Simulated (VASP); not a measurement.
# PaTe (Pm-3m) in VASP: notebook

PaTe is run at these levels: PBEsol; tasks: single point.

All numbers are computed with VASP 6.6.1; they aren't measurements. Logs are shortened: lines on timing, memory, paths and dates and some standing lists are left out, and cuts for length are marked.

## 1. The cell of the first run

Symmetry: Pm-3m, No. 221, cubic system. The conventional cell has a = 3.968 Å, b = 3.968 Å, c = 3.968 Å, α = 90.00°, β = 90.00°, γ = 90.00°. Within 4.5 Å of Pa (site symmetry m-3m) lie 8 Te at 3.44 Å and 6 Pa at 3.97 Å. Te (site symmetry m-3m) has 8 Pa at 3.44 Å and 6 Te at 3.97 Å within 4.5 Å.

## 2. Single point, PBEsol, collinear spin

File INCAR:

```
PREC = Accurate
ENCUT = 520
EDIFF = 1E-7
ISMEAR = 0
SIGMA = 0.05
LREAL = F
LASPH = T
NELM = 150
ALGO = Normal
ISIF = 2
LWAVE = F
LCHARG = F
ISPIN = 2
MAGMOM = 2 0
LORBIT = 11
LMAXMIX = 6
GGA = PS
NBANDS = 20
```

File KPOINTS:

```
Automatic mesh
0
Gamma
  6 6 6
```

File POSCAR:

```
PaTe
1.0
    3.9682879170      0.0000000000      0.0000000000
    0.0000000000      3.9682879170      0.0000000000
    0.0000000000      0.0000000000      3.9682879170
Pa Te
1 1
Direct
    0.0000000000      0.0000000000      0.0000000000
    0.5000000000      0.5000000000      0.5000000000
```

Potentials or basis: VASP PAW PBE potentials, release 64 (Pa, Te).

Run with:

```
$ cat potpaw_PBE.64/Pa/POTCAR potpaw_PBE.64/Te/POTCAR > POTCAR
$ mpirun -np 1 vasp_std > vasp.out
```

OUTCAR:

```text
PREC = Accurate
   ENCUT = 520
   EDIFF = 1E-7
   ISMEAR = 0
   LREAL = F
   LASPH = T
   NELM = 150
   ISIF = 2
   ISPIN = 2
   LORBIT = 11
   GGA = PS

 ion  position               nearest neighbor table
   1  0.000  0.000  0.000-   2 3.44   2 3.44   2 3.44   2 3.44   2 3.44   2 3.44   2 3.44   2 3.44

   2  0.500  0.500  0.500-   1 3.44   1 3.44   1 3.44   1 3.44   1 3.44   1 3.44   1 3.44   1 3.44

  LATTYP: Found a simple cubic cell.
 ALAT       =     3.9682879170

  Lattice vectors:

 A1 = (   3.9682879170,   0.0000000000,   0.0000000000)
 A2 = (   0.0000000000,   3.9682879170,   0.0000000000)
 A3 = (   0.0000000000,   0.0000000000,   3.9682879170)

Analysis of symmetry for initial positions (statically):
=====================================================================
 Subroutine PRICEL returns:
 Original cell was already a primitive cell.

 Routine SETGRP: Setting up the symmetry group for a
 simple cubic supercell.

 Subroutine GETGRP returns: Found 48 space group operations
 (whereof 48 operations were pure point group operations)
 out of a pool of 48 trial point group operations.

The static configuration has the point symmetry O_h .

Analysis of symmetry for dynamics (positions and initial velocities):
=====================================================================
 Subroutine PRICEL returns:
 Original cell was already a primitive cell.

 Routine SETGRP: Setting up the symmetry group for a
 simple cubic supercell.

 Subroutine GETGRP returns: Found 48 space group operations
 (whereof 48 operations were pure point group operations)
 out of a pool of 48 trial point group operations.

The dynamic configuration has the point symmetry O_h .

Analysis of structural, dynamic, and magnetic symmetry:
=====================================================================
 Subroutine PRICEL returns:
 Original cell was already a primitive cell.

 Routine SETGRP: Setting up the symmetry group for a
 simple cubic supercell.

 Subroutine GETGRP returns: Found 48 space group operations
 (whereof 48 operations were pure point group operations)
 out of a pool of 48 trial point group operations.

The overall configuration has the point symmetry O_h .

 Subroutine INISYM returns: Found 48 space group operations
 (whereof 48 operations are pure point group operations),
 and found     1 'primitive' translations

----------------------------------------------------------------------------------------

                                     Primitive cell

  volume of cell :      62.4899

  direct lattice vectors                    reciprocal lattice vectors
     3.968287917  0.000000000  0.000000000     0.251997844  0.000000000  0.000000000
     0.000000000  3.968287917  0.000000000     0.000000000  0.251997844  0.000000000
     0.000000000  0.000000000  3.968287917     0.000000000  0.000000000  0.251997844

  length of vectors
     3.968287917  3.968287917  3.968287917     0.251997844  0.251997844  0.251997844

  position of ions in fractional coordinates (direct lattice)
     0.000000000  0.000000000  0.000000000
     0.500000000  0.500000000  0.500000000

  ion indices of the primitive-cell ions
   primitive index   ion index
                 1           1
                 2           2

----------------------------------------------------------------------------------------

 KPOINTS: Automatic mesh

Automatic generation of k-mesh.
 Grid dimensions read from file:
 generate k-points for:    6    6    6

 Generating k-lattice:

  Cartesian coordinates                     Fractional coordinates (reciprocal lattice)
     0.041999641  0.000000000  0.000000000     0.166666667  0.000000000  0.000000000
     0.000000000  0.041999641  0.000000000     0.000000000  0.166666667  0.000000000
     0.000000000  0.000000000  0.041999641     0.000000000  0.000000000  0.166666667

  Length of vectors
     0.041999641  0.041999641  0.041999641

  Shift w.r.t. Gamma in fractional coordinates (k-lattice)
     0.000000000  0.000000000  0.000000000

 Subroutine IBZKPT returns following result:
 ===========================================

 Found     20 irreducible k-points:

 Following reciprocal coordinates:
            Coordinates               Weight
  0.000000  0.000000  0.000000      1.000000
  0.166667  0.000000  0.000000      6.000000
  0.333333  0.000000  0.000000      6.000000
  0.500000  0.000000  0.000000      3.000000
  0.166667  0.166667  0.000000     12.000000
  0.333333  0.166667  0.000000     24.000000
[... 12 lines left out ...]
  0.500000  0.500000  0.333333      6.000000
  0.500000  0.500000  0.500000      1.000000
   k-points           NKPTS =     20   k-points in BZ     NKDIM =     20   number of bands    NBANDS=     20
   number of dos      NEDOS =    301   number of ions     NIONS =      2
   total plane-waves  NPLWV =  27000
   dimension x,y,z NGX =    30 NGY =   30 NGZ =   30
   dimension x,y,z NGXF=    60 NGYF=   60 NGZF=   60
   ions per type =               1   1
   NGX,Y,Z   is equivalent  to a cutoff of  12.57, 12.57, 12.57 a.u.
   NGXF,Y,Z  is equivalent  to a cutoff of  25.14, 25.14, 25.14 a.u.
 SYSTEM =  unknown system
   PREC   = accura    normal or accurate (medium, high low for compatibility)
   ISTART =      0    job   : 0-new  1-cont  2-samecut
   ICHARG =      2    charge: 1-file 2-atom 10-const
   ISPIN  =      2    spin polarized calculation?
   LNONCOLLINEAR =      F non collinear calculations
   LSORBIT =      F    spin-orbit coupling
   LASPH  =      T    aspherical Exc in radial PAW
   ENCUT  =  520.0 eV  38.22 Ry    6.18 a.u.   7.38  7.38  7.38*2*pi/ulx,y,z
   NELM   =    150;   NELMIN=  2; NELMDL= -5     # of ELM steps
   EDIFF  = 0.1E-06   stopping-criterion for ELM
   LREAL  =      F    real-space projection
   EDIFFG = 0.1E-05   stopping-criterion for IOM
   NSW    =      0    number of steps for IOM
   IBRION =     -1    ionic relax: 0-MD 1-quasi-New 2-CG
   NFREE  =      0    steps in history (QN), initial steepest desc. (CG)
   ISIF   =      2    stress and relaxation
   ISYM   =      2    0-nonsym 1-usesym 2-fastsym
   POTIM  = 0.5000    time-step for ionic-motion
   TEBEG  =    0.0;   TEEND  =   0.0 temperature during run
   PSTRESS=    0.0 pullay stress
   NELECT =      19.0000    total number of electrons
   NUPDOWN=      -1.0000    fix difference up-down
   EMIN   =  10.00;   EMAX   =-10.00  energy-range for DOS
[... 5 lines left out ...]
     AMIX     =   0.40;   BMIX     =  1.00
     AMIX_MAG =   1.60;   BMIX_MAG =  1.00
  volume/ion in A,a.u.               =      31.24       210.85
  Fermi-wavevector in a.u.,A,eV,Ry     =   1.100837  2.080280 16.488100  1.211841
  Thomas-Fermi vector in A             =   2.237254
   LORBIT       =     11    0 simple, 1 ext, 2 COOP (PROOUT), +10 PAW based schemes
   GGA     = PS    functional components
   LHFCALC =     F    Hartree Fock is set to
   AEXX    =    0.0000 exact exchange contribution
   IVDW    =     0    specifies the selected vdW correction
   LEPSILON=     F    determine dielectric tensor
   LRPA    =     F    only Hartree local field effects (RPA)
 spin polarized calculation
 Gauss-broadening in eV      SIGMA  =   0.05
  energy-cutoff  :      520.00
  volume of cell :       62.49
 maximum number of plane-waves:      1743
 NGX is ok and might be reduce to    30
   NGX = 15   NGY = 15   NGZ = 15

 number of electron      19.0000000 magnetization       1.7997306

 Free energy of the ion-electron system (eV)
  ---------------------------------------------------
  ext. energy  EPLUGINS =         0.00000000
  ---------------------------------------------------
  free energy    TOTEN  =       -14.37896892 eV

  energy without entropy =      -14.37022786  energy(sigma->0) =      -14.37459839

 E-fermi :   9.0038     XC(G=0): -10.4471

 val. band max:        8.9939164706   @ k =   0.3333   0.3333   0.3333
 cond. band min:       9.0067658012   @ k =   0.5000   0.1667   0.0000
 fundamental gap:      0.0128493306
 Fermi energy:         9.0037660086

 spin component 1

 k-point     1 :       0.0000    0.0000    0.0000
  band No.  band energies     occupation
      1     -33.8700      1.00000
      2     -10.0800      1.00000
      3     -10.0800      1.00000
      4     -10.0800      1.00000
      5      -3.5715      1.00000
      6       6.9806      1.00000
[... 12 lines left out ...]
     19      11.7855      0.00000
     20      11.7855      0.00000
[... 415 lines left out ...]
 k-point    20 :       0.5000    0.5000    0.5000
  band No.  band energies     occupation
      1     -33.8262      1.00000
      2     -10.4069      1.00000
      3     -10.4069      1.00000
      4     -10.4069      1.00000
      5      -1.9240      1.00000
      6       3.8175      1.00000
[... 12 lines left out ...]
     19      14.0405      0.00000
     20      14.0405      0.00000
 Fermi energy:         9.0037660086

 spin component 2

 k-point     1 :       0.0000    0.0000    0.0000
  band No.  band energies     occupation
      1     -33.1174      1.00000
      2      -9.4437      1.00000
      3      -9.4437      1.00000
      4      -9.4437      1.00000
      5      -3.5341      1.00000
      6       7.1390      1.00000
[... 12 lines left out ...]
     19      12.1831      0.00000
     20      12.1831      0.00000
[... 415 lines left out ...]
 k-point    20 :       0.5000    0.5000    0.5000
  band No.  band energies     occupation
      1     -33.0737      1.00000
      2      -9.7580      1.00000
      3      -9.7580      1.00000
      4      -9.7580      1.00000
      5      -1.9536      1.00000
      6       3.9576      1.00000
[... 12 lines left out ...]
     19      14.7954      0.00000
     20      14.7954      0.00000

------------------------ aborting loop because EDIFF is reached ----------------------------------------

  FORCE on cell =-STRESS in cart. coord.  units (eV):
  Direction    XX          YY          ZZ          XY          YZ          ZX
  --------------------------------------------------------------------------------------
  -------------------------------------------------------------------------------------
  Total       -5.0990808     -5.0990808     -5.0990808     -0.0000000      0.0000000     -0.0000000
  in kB     -130.7353258   -130.7353258   -130.7353258     -0.0000000      0.0000000     -0.0000000
  external PRESSURE =    -130.7353258 kB  Pullay stress =       0.0000000 kB

 VOLUME and BASIS-vectors are now :
 -----------------------------------------------------------------------------
  energy-cutoff  :      520.00
  volume of cell :       62.49
      direct lattice vectors                 reciprocal lattice vectors
     3.968287917  0.000000000  0.000000000     0.251997844  0.000000000  0.000000000
     0.000000000  3.968287917  0.000000000     0.000000000  0.251997844  0.000000000
     0.000000000  0.000000000  3.968287917     0.000000000  0.000000000  0.251997844

 POSITION                                       TOTAL-FORCE (eV/Angst)
 -----------------------------------------------------------------------------------
      0.00000      0.00000      0.00000         0.000000      0.000000      0.000000
      1.98414      1.98414      1.98414         0.000000      0.000000      0.000000
 -----------------------------------------------------------------------------------
    total drift:                               -0.000000     -0.000000     -0.000000

  FREE ENERGIE OF THE ION-ELECTRON SYSTEM (eV)
  ---------------------------------------------------
  free  energy   TOTEN  =       -14.3789689230 eV

  energy  without entropy=      -14.3702278564  energy(sigma->0) =      -14.37459839

 total charge

# of ion       s       p       d       f       tot
--------------------------------------------------
    1        2.135   5.797   1.007   1.418  10.357
    2        1.343   1.985   0.043   0.000   3.371
--------------------------------------------------
tot          3.478   7.782   1.050   1.418  13.727

 magnetization (x)

# of ion       s       p       d       f       tot
--------------------------------------------------
    1        0.028   0.031   0.223   1.159   1.440
    2       -0.004  -0.046   0.009   0.000  -0.042
--------------------------------------------------
tot          0.024  -0.016   0.232   1.159   1.398
```

It took 33 s on 1 thread of AMD EPYC 9R45 (Zen 5), shared host; peak memory 0.19 GiB.

Results:

```yaml
Free_energy: -14.3790 eV
Pressure: -13.1 GPa
Net_moment: 1.80 μB per cell
Site_moments: Pa +1.44; Te -0.04 μB
Valence_electrons_inside_the_program's_atomic_spheres: Pa 10.36; Te 3.37
```

Caveat: the cell stands under tension; the PAW data sets were made with another functional, which shifts forces and pressure a little; spin-orbit coupling is left out, which moves the levels of the heavy elements.

## 3. Single point, PBEsol, collinear spin

This run uses another cell than the first one, of 24.92 Å³/atom.

File INCAR:

```
SYSTEM = PaTe
PREC = Accurate ; ENCUT = 520
EDIFF = 1E-6 ; ISMEAR = 0
SIGMA = 0.05 ; LREAL = .FALSE.
LASPH = .TRUE. ; NELM = 150
ALGO = Normal ; ISIF = 2
LWAVE = .FALSE. ; LCHARG = .FALSE.
ISPIN = 2 ; MAGMOM = 0.78 0
LORBIT = 11 ; LMAXMIX = 6
GGA = PS ; NBANDS = 20
```

File KPOINTS:

```
regular mesh
0
G
  8 8 8
  0 0 0
```

File POSCAR:

```
PaTe
1.0
    3.6798791363      0.0000000000      0.0000000000
    0.0000000000      3.6798791363      0.0000000000
    0.0000000000      0.0000000000      3.6798791363
Pa Te
1 1
Direct
    0.0000000000      0.0000000000      0.0000000000
    0.5000000000      0.5000000000      0.5000000000
```

Potentials or basis: VASP PAW PBE potentials, release 64 (Pa, Te).

Run with:

```
$ cat potpaw_PBE.64/Pa/POTCAR potpaw_PBE.64/Te/POTCAR > POTCAR
$ mpirun -np 1 vasp_std > vasp.out
```

It took 34 s on 1 thread of AMD EPYC 9R45 (Zen 5), shared host; peak memory 0.19 GiB.

The run converged. Its results:

| Quantity | Value |
| --- | --- |
| Free energy | -15.0863 eV |
| Pressure | -0.7 GPa |
| Net moment | 0.00 μB per cell |
| Valence electrons inside the program's atomic spheres | Pa 10.67; Te 3.49 |

Levels at points of the mesh, in eV from the Fermi level:
Spin up:
| k point | band 6 | band 7 | band 8 | band 9 | band 10 | band 11 | band 12 | band 13 |
| --- | --- | --- | --- | --- | --- | --- | --- | --- |
| (0.00, 0.00, 0.00) | -2.26 | -2.26 | -1.94 | -1.94 | -1.94 | 0.36 | 0.36 | 0.36 |
| (0.50, 0.00, 0.00) | -6.98 | -2.91 | -2.91 | -1.20 | -0.52 | 0.28 | 0.46 | 0.46 |
| (0.50, 0.50, 0.00) | -4.17 | -4.17 | -1.96 | -1.92 | 0.38 | 0.38 | 0.96 | 0.96 |
| (0.50, 0.50, 0.50) | -6.28 | -6.28 | -6.28 | 0.55 | 0.55 | 0.55 | 1.00 | 1.00 |
Spin down:
| k point | band 6 | band 7 | band 8 | band 9 | band 10 | band 11 | band 12 | band 13 |
| --- | --- | --- | --- | --- | --- | --- | --- | --- |
| (0.00, 0.00, 0.00) | -2.26 | -2.26 | -1.94 | -1.94 | -1.94 | 0.36 | 0.36 | 0.36 |
| (0.50, 0.00, 0.00) | -6.98 | -2.91 | -2.91 | -1.20 | -0.52 | 0.28 | 0.46 | 0.46 |
| (0.50, 0.50, 0.00) | -4.17 | -4.17 | -1.96 | -1.92 | 0.38 | 0.38 | 0.96 | 0.96 |
| (0.50, 0.50, 0.50) | -6.28 | -6.28 | -6.28 | 0.55 | 0.55 | 0.55 | 1.00 | 1.00 |

Caveat: the PAW data sets were made with another functional, which shifts forces and pressure a little; spin-orbit coupling is left out, which moves the levels of the heavy elements.

## 4. Single point, PBEsol, collinear spin

This run uses another cell than the first one, of 24.77 Å³/atom.

File INCAR:

```
SYSTEM = PaTe
  PREC = Accurate
  ENCUT = 520
  EDIFF = 1E-7
  ISMEAR = 0
  SIGMA = 0.05
  LREAL = .FALSE.
  LASPH = .TRUE.
  NELM = 150
  ALGO = Normal
  ISIF = 2
  LWAVE = .FALSE.
  LCHARG = .TRUE.
  ISPIN = 2
  MAGMOM = 0.05 0
  LORBIT = 11
  LMAXMIX = 6
  GGA = PS
  LELF = .TRUE.
  LVHAR = .TRUE.
  NBANDS = 20
```

KPOINTS is that of step 3.

File POSCAR:

```
PaTe
1.0
    3.6725634819      0.0000000000      0.0000000000
    0.0000000000      3.6725634819      0.0000000000
    0.0000000000      0.0000000000      3.6725634819
Pa Te
1 1
Direct
    0.0000000000      0.0000000000      0.0000000000
    0.5000000000      0.5000000000      0.5000000000
```

Run with:

```
$ cat potpaw_PBE.64/Pa/POTCAR potpaw_PBE.64/Te/POTCAR > POTCAR
$ mpirun -np 1 vasp_std > vasp.out
```

Wall time 38 s (1 thread of AMD EPYC 9R45 (Zen 5), shared host); peak memory 0.19 GiB.

The run converged. Its results:

```
Free energy                                           : -15.0870 eV
Pressure                                              : -0.1 GPa
Net moment                                            : 0.00 μB per cell
Valence electrons inside the program's atomic spheres : Pa 10.68; Te 3.49
```

Levels at points of the mesh, in eV from the Fermi level:
Spin up:
| k point | band 7 | band 8 | band 9 | band 10 | band 11 | band 12 |
| --- | --- | --- | --- | --- | --- | --- |
| (0.00, 0.00, 0.00) | -2.29 | -1.94 | -1.94 | -1.94 | 0.37 | 0.37 |
| (0.50, 0.00, 0.00) | -2.92 | -2.92 | -1.21 | -0.53 | 0.29 | 0.46 |
| (0.50, 0.50, 0.00) | -4.17 | -1.97 | -1.93 | 0.39 | 0.39 | 0.96 |
| (0.50, 0.50, 0.50) | -6.32 | -6.32 | 0.56 | 0.56 | 0.56 | 1.01 |
Spin down:
```tsv
k point	band 5	band 6	band 7	band 8	band 9	band 10	band 11	band 12	band 13	band 14
(0.00, 0.00, 0.00)	-13.58	-2.29	-2.29	-1.94	-1.94	-1.94	0.37	0.37	0.37	0.75
(0.50, 0.00, 0.00)	-11.45	-7.01	-2.92	-2.92	-1.21	-0.53	0.29	0.46	0.46	0.55
(0.50, 0.50, 0.00)	-12.23	-4.17	-4.17	-1.97	-1.93	0.39	0.39	0.96	0.96	0.99
(0.50, 0.50, 0.50)	-11.11	-6.32	-6.32	-6.32	0.56	0.56	0.56	1.01	1.01	1.01
```

Caveat: the PAW data sets were made with another functional, which shifts forces and pressure a little; spin-orbit coupling is left out, which moves the levels of the heavy elements.

## 5. Overview

```csv
cell,k mesh,gap on the mesh (eV),pressure (GPa),moment (μB)
"a = 3.968 Å, 2 atoms",6 × 6 × 6,none,-13.1,1.80
"a = 3.680 Å, 2 atoms",8 × 8 × 8,none,-0.7,0.00
"a = 3.673 Å, 2 atoms",8 × 8 × 8,none,-0.1,0.00
```

Alike in all rows: task single point; level PBEsol; potentials or basis VASP PAW PBE potentials, release 64 (Pa, Te); spin collinear; cutoff (eV) 520; smearing gaussian 0.05 eV.

Caveats: the PAW data sets were made with another functional, which shifts forces and pressure a little; spin-orbit coupling is left out, which moves the levels of the heavy elements; the cell stands under tension (at least some runs).

Total energies depend on the potentials used, so only differences within one code and one set of settings carry meaning.

The gap in the log of VASP goes by the Fermi energy; the results here count the filled bands.